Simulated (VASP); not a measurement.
# Fe (Fm-3m) in VASP: further runs, part 2 of 2

VASP 6.6.1. The steps go on from the part before.

## (3) Relaxation of cell and atoms, LDA

This run uses another cell than the first one, of 11.78 Å³/atom, 1.094 times its volume.

The input, INCAR:

```
SYSTEM = Fe
PREC = Accurate
ENCUT = 600
EDIFF = 1E-7
ISMEAR = -1
SIGMA = 0.1
LREAL = .FALSE.
LASPH = .TRUE.
NELM = 100
ALGO = Normal
ISIF = 3
LWAVE = .FALSE.
LCHARG = .FALSE.
IBRION = 2
NSW = 80
EDIFFG = -0.01
```

The input, KPOINTS:

```
regular mesh
0
G
  15 15 15
  0 0 0
```

The input, POSCAR:

```
Fe
1.0
    0.0000000000      1.8057818448      1.8057818448
    1.8057818448      0.0000000000      1.8057818448
    1.8057818448      1.8057818448      0.0000000000
Fe
1
Direct
    0.0000000000      0.0000000000      0.0000000000
```

Potentials or basis: VASP PAW LDA potentials, release 64 (Fe).

Command:

```sh
$ cat potpaw_LDA.64/Fe/POTCAR > POTCAR
$ mpirun -np 1 vasp_std > vasp.out
```

OUTCAR:

```text
SYSTEM = Fe
   PREC = Accurate
   ENCUT = 600
   EDIFF = 1E-7
   ISMEAR = -1
   LREAL = .FALSE.
   LASPH = .TRUE.
   NELM = 100
   ISIF = 3
   IBRION = 2
   NSW = 80
   EDIFFG = -0.01

 ion  position               nearest neighbor table
   1  0.000  0.000  0.000-

  LATTYP: Found a face centered cubic cell.
 ALAT       =     3.6115636896

  Lattice vectors:

 A1 = (   0.0000000000,   1.8057818448,   1.8057818448)
 A2 = (   1.8057818448,   0.0000000000,   1.8057818448)
 A3 = (   1.8057818448,   1.8057818448,   0.0000000000)

Analysis of symmetry for initial positions (statically):
=====================================================================
 Subroutine PRICEL returns:
 Original cell was already a primitive cell.

 Routine SETGRP: Setting up the symmetry group for a
 face centered cubic supercell.

 Subroutine GETGRP returns: Found 48 space group operations
 (whereof 48 operations were pure point group operations)
 out of a pool of 48 trial point group operations.

The static configuration has the point symmetry O_h .

Analysis of symmetry for dynamics (positions and initial velocities):
=====================================================================
 Subroutine PRICEL returns:
[... 162 lines left out ...]
  -------------------------------------------------------------------------------------
  Total       -3.1770298     -3.1770298     -3.1770298     -0.0000000     -0.0000000      0.0000000
  in kB     -432.2211612   -432.2211612   -432.2211612     -0.0000000     -0.0000000      0.0000000
  external PRESSURE =    -432.2211612 kB  Pullay stress =       0.0000000 kB
[... 22 lines left out ...]
--------------------------------------- Ionic step        2  -------------------------------------------

 number of electron       7.9999999 magnetization

 E-fermi :  11.6184     XC(G=0): -16.2376

 val. band max:       11.6178259060   @ k =   0.4000   0.3333   0.0000
 cond. band min:      11.6367320463   @ k =   0.1333   0.0667   0.0000
 fundamental gap:      0.0189061404
 Fermi energy:        11.6183543524

 k-point     1 :       0.0000    0.0000    0.0000
  band No.  band energies     occupation
      1       0.8654      2.00000
      2       8.8389      2.00000
      3       8.8389      2.00000
      4       8.8389      2.00000
      5      11.5188      1.46054
      6      11.5188      1.46054
      7      37.8933      0.00000
      8      46.1284      0.00000
[... 357 lines left out ...]
--------------------------------------- Ionic step        5  -------------------------------------------

 number of electron       7.9999996 magnetization

 Free energy of the ion-electron system (eV)
  ---------------------------------------------------
  ext. energy  EPLUGINS =         0.00000000
  ---------------------------------------------------
  free energy    TOTEN  =        -9.35264933 eV

  energy without entropy =       -9.30363650  energy(sigma->0) =       -9.32814292

 E-fermi :   7.4063     XC(G=0): -14.4232

 val. band max:        7.3996570176   @ k =  -0.3333   0.4000   0.0667
 cond. band min:       7.4124008298   @ k =   0.1333   0.0667   0.0000
 fundamental gap:      0.0127438122
 Fermi energy:         7.4062997461

 k-point     1 :       0.0000    0.0000    0.0000
  band No.  band energies     occupation
      1      -1.7366      2.00000
      2       5.6032      2.00000
      3       5.6032      2.00000
      4       5.6032      2.00000
      5       7.3322      1.35425
      6       7.3322      1.35425
      7      31.3380      0.00000
      8      37.2110      0.00000
[... 281 lines left out ...]
  FREE ENERGIE OF THE ION-ELECTRON SYSTEM (eV)
  ---------------------------------------------------
  free  energy   TOTEN  =        -9.3526493314 eV

  energy  without entropy=       -9.3036365036  energy(sigma->0) =       -9.32814292

 reached required accuracy - stopping structural energy minimisation
```

Run time: 72 s. Hardware: 1 thread of AMD EPYC 7R13, shared host; peak memory 0.11 GiB.

Results:

```yaml
Free_energy: -9.3526 eV
Relaxed_volume: 9.60 Å³/atom
Relaxed_cell: a = 2.386 Å, b = 2.386 Å, c = 2.386 Å, α = 60.00°, β = 60.00°, γ = 60.00°
Space_group_after_relaxing_to_0.05_Å: Fm-3m (No. 225)
Energy_gained_by_relaxing: 356.6 meV/atom
Ionic_steps: 5
Pressure_after_relaxing: 0.0 GPa
Band_gap_on_the_k_mesh: zero (band 4 reaches 8.76 eV, above the bottom of band 5 at 6.49 eV)
```

Step by step:
```
step  energy change (eV)  largest force (eV/Å)  pressure (GPa)  volume (Å³)
   1              0.0000                0.0000          -43.22        11.78
   2              0.7952                0.0000          196.99         7.15
   3             -0.3537                0.0000           -5.59         9.77
   4             -0.3563                0.0000           -2.02         9.66
   5             -0.3566                0.0000           -0.01         9.60
```

Final structure:
```
Fe
1.0
     0.00000    1.68691    1.68691
     1.68691    0.00000    1.68691
     1.68691    1.68691    0.00000
Fe
1
Direct
  0.00000 0.00000 0.00000
```

Caveat: the volume moved by over 15 % at a fixed basis, so the end points are rough; the run has no spin polarisation. Spin polarisation is off, so any magnetic state and its effect on volume and gap are missing.

## (4) Single point, LDA

This run uses another cell than the first one, of 9.61 Å³/atom, 0.893 times its volume.

The input, INCAR:

```
SYSTEM = Fe
ALGO     = Normal         ! electronic algorithm
EDIFF    = 1E-6           ! SCF threshold, eV
ENCUT    = 520            ! plane-wave cutoff, eV
ISIF     = 2              ! what is computed and relaxed
ISMEAR   = -1             ! smearing method
LASPH    = .TRUE.         ! aspherical terms in the spheres
LCHARG   = .FALSE.        ! write CHGCAR
LREAL    = .FALSE.        ! projectors in reciprocal space
LWAVE    = .FALSE.        ! write WAVECAR
NBANDS   = 10             ! bands
NELM     = 80             ! most SCF steps
PREC     = Accurate       ! precision mode
SIGMA    = 0.1            ! smearing width, eV
```

The input, KPOINTS:

```
k-points
0
G
  26 26 26
  0 0 0
```

The input, POSCAR:

```
Fe
1.0
    0.0000000000      1.6874902469      1.6874902469
    1.6874902469      0.0000000000      1.6874902469
    1.6874902469      1.6874902469      0.0000000000
Fe
1
Direct
    0.0000000000      0.0000000000      0.0000000000
```

Command:

```sh
$ cat potpaw_LDA.64/Fe/POTCAR > POTCAR
$ mpirun -np 1 vasp_std > vasp.out
```

Run time: 74 s. Hardware: 1 thread of AMD EPYC 7R13, shared host; peak memory 0.13 GiB.

The run converged. Its results:

| Item | Value |
| --- | --- |
| Free energy | -9.3505 eV |
| Pressure | -0.2 GPa |
| Band gap on the k mesh | zero (band 4 reaches 8.80 eV, above the bottom of band 5 at 6.47 eV) |

Levels at points of the mesh, in eV from the Fermi level:
```csv
k point,band 1,band 2,band 3,band 4,band 5,band 6,band 7,band 8,band 9
"(0.00, 0.00, 0.00)",-9.15,-1.81,-1.81,-1.81,-0.08,-0.08,23.91,29.78,29.78
"(0.50, 0.00, 0.00)",-5.23,-1.91,-1.91,0.27,1.10,1.10,9.00,22.46,28.11
"(0.50, 0.50, 0.00)",-5.40,-4.62,1.07,1.40,1.40,3.48,12.52,16.92,16.92
```

Caveat: the run has no spin polarisation.

## (5) Single point, LDA, non-collinear spin, zero start, spin-orbit coupling

This run uses another cell than the first one, of 9.61 Å³/atom, 0.893 times its volume.

The input, INCAR:

```
SYSTEM = Fe
PREC     = Accurate       ! precision mode
ENCUT    = 520            ! plane-wave cutoff, eV
EDIFF    = 1E-6           ! SCF threshold, eV
ISMEAR   = -1             ! smearing method
SIGMA    = 0.1            ! smearing width, eV
LREAL    = .False.        ! projectors in reciprocal space
LASPH    = .True.         ! aspherical terms in the spheres
NELM     = 150            ! most SCF steps
ALGO     = Normal         ! electronic algorithm
ISIF     = 2              ! what is computed and relaxed
LWAVE    = .False.        ! write WAVECAR
LCHARG   = .False.        ! write CHGCAR
MAGMOM   = 0 0 0          ! initial moments
LORBIT   = 11             ! projections on sites
LSORBIT  = .True.         ! spin-orbit coupling
GGA_COMPAT= .False.      
LORBMOM  = .True.       
LMAXMIX  = 4              ! l up to which the mixer works
GGA      = CA             ! functional
NBANDS   = 19             ! bands
```

The input, KPOINTS:

```
regular mesh
0
Gamma
  16 16 16
  0 0 0
```

POSCAR is that of step 4.

Potentials or basis: VASP PAW LDA potentials, release 64 (Fe).

Command:

```sh
$ cat potpaw_LDA.64/Fe/POTCAR > POTCAR
$ mpirun -np 1 vasp_ncl > vasp.out
```

OUTCAR:

```text
SYSTEM = Fe
   PREC = Accurate
   ENCUT = 520
   EDIFF = 1E-6
   ISMEAR = -1
   LREAL = .False.
   LASPH = .True.
   NELM = 150
   ISIF = 2
   LORBIT = 11
   LSORBIT = .True.
   GGA = CA

 ion  position               nearest neighbor table
   1  0.000  0.000  0.000-

  LATTYP: Found a face centered cubic cell.
 ALAT       =     3.3749804938

  Lattice vectors:

 A1 = (   0.0000000000,   1.6874902469,   1.6874902469)
 A2 = (   1.6874902469,   0.0000000000,   1.6874902469)
 A3 = (   1.6874902469,   1.6874902469,   0.0000000000)

Analysis of symmetry for initial positions (statically):
=====================================================================
 Subroutine PRICEL returns:
 Original cell was already a primitive cell.

 Routine SETGRP: Setting up the symmetry group for a
 face centered cubic supercell.

 Subroutine GETGRP returns: Found 48 space group operations
 (whereof 48 operations were pure point group operations)
 out of a pool of 48 trial point group operations.

The static configuration has the point symmetry O_h .

Analysis of symmetry for dynamics (positions and initial velocities):
=====================================================================
 Subroutine PRICEL returns:
 Original cell was already a primitive cell.

[... 736 lines left out ...]
  free  energy   TOTEN  =        -9.3575677651 eV

  energy  without entropy=       -9.3065007543  energy(sigma->0) =       -9.33203426

 orbital moment (x)

 # of ion     p       d       tot
 ----------------------------------------
  1         0.000   0.000   0.000
 ----------------------------------------
            0.000   0.000   0.000

 orbital moment (y)

 # of ion     p       d       tot
 ----------------------------------------
  1         0.000   0.000   0.000
 ----------------------------------------
            0.000   0.000   0.000

 orbital moment (z)

 # of ion     p       d       tot
 ----------------------------------------
  1         0.000   0.000   0.000
 ----------------------------------------
            0.000   0.000   0.000

 Spin-Orbit-Coupling matrix elements

 Ion:    1  E_soc:     -0.0133756
 l=   1
     0.0000000    -0.0004096    -0.0004096
    -0.0004096     0.0000000    -0.0004096
    -0.0004096    -0.0004096     0.0000000
 l=   2
     0.0000000    -0.0003201     0.0000000    -0.0003201    -0.0014996
    -0.0003201     0.0000000    -0.0011247    -0.0003201    -0.0003749
     0.0000000    -0.0011247     0.0000000    -0.0011247     0.0000000
    -0.0003201    -0.0003201    -0.0011247     0.0000000    -0.0003749
    -0.0014996    -0.0003749     0.0000000    -0.0003749     0.0000000
 l=   3
     0.0000000     0.0000000     0.0000000     0.0000000     0.0000000     0.0000000     0.0000000
     0.0000000     0.0000000     0.0000000     0.0000000     0.0000000     0.0000000     0.0000000
     0.0000000     0.0000000     0.0000000     0.0000000     0.0000000     0.0000000     0.0000000
     0.0000000     0.0000000     0.0000000     0.0000000     0.0000000     0.0000000     0.0000000
     0.0000000     0.0000000     0.0000000     0.0000000     0.0000000     0.0000000     0.0000000
     0.0000000     0.0000000     0.0000000     0.0000000     0.0000000     0.0000000     0.0000000
     0.0000000     0.0000000     0.0000000     0.0000000     0.0000000     0.0000000     0.0000000

 total charge

# of ion       s       p       d       tot
------------------------------------------
    1        0.569   0.692   6.412   7.673

 magnetization (x)

# of ion       s       p       d       tot
------------------------------------------
    1        0.000   0.000   0.000   0.000

 magnetization (y)

# of ion       s       p       d       tot
------------------------------------------
    1       -0.000   0.000   0.000   0.000

 magnetization (z)

# of ion       s       p       d       tot
------------------------------------------
    1       -0.000  -0.000   0.000  -0.000
```

Wall time 1.7 min (1 thread of AMD EPYC 7R13, shared host); peak memory 0.13 GiB.

Results:

- Free energy: -9.3576 eV
- Pressure: -0.1 GPa
- Net moment: 0.00 μB per cell
- Valence electrons inside the program's atomic spheres: Fe 7.67

Moments on the atoms (μB; x, y, z):
```
Fe  0.00 0.00 0.00
```

## (6) Summary

```tsv
task	spin	cell	k mesh	cutoff (eV)	gap on the mesh (eV)	pressure (GPa)
single point	off	a = 2.478 Å, angles 60.0°, 1 atom	18 × 18 × 18	520	none	-29.8
relaxation of cell and atoms	off	relaxed from a = 2.554 Å, angles 60.0°, 1 atom	15 × 15 × 15	600	none	0.0
single point	off	a = 2.386 Å, angles 60.0°, 1 atom	26 × 26 × 26	520	none	-0.2
single point	non-collinear, zero start, SOC	a = 2.386 Å, angles 60.0°, 1 atom	16 × 16 × 16	520	-	-0.1
```

Alike in all rows: level LDA; potentials or basis VASP PAW LDA potentials, release 64 (Fe); smearing fermi-dirac 0.1 eV.

Caveats: the volume moved by over 15 % at a fixed basis, so the end points are rough (some runs).

Absolute energies hang on the potentials; compare differences alone.
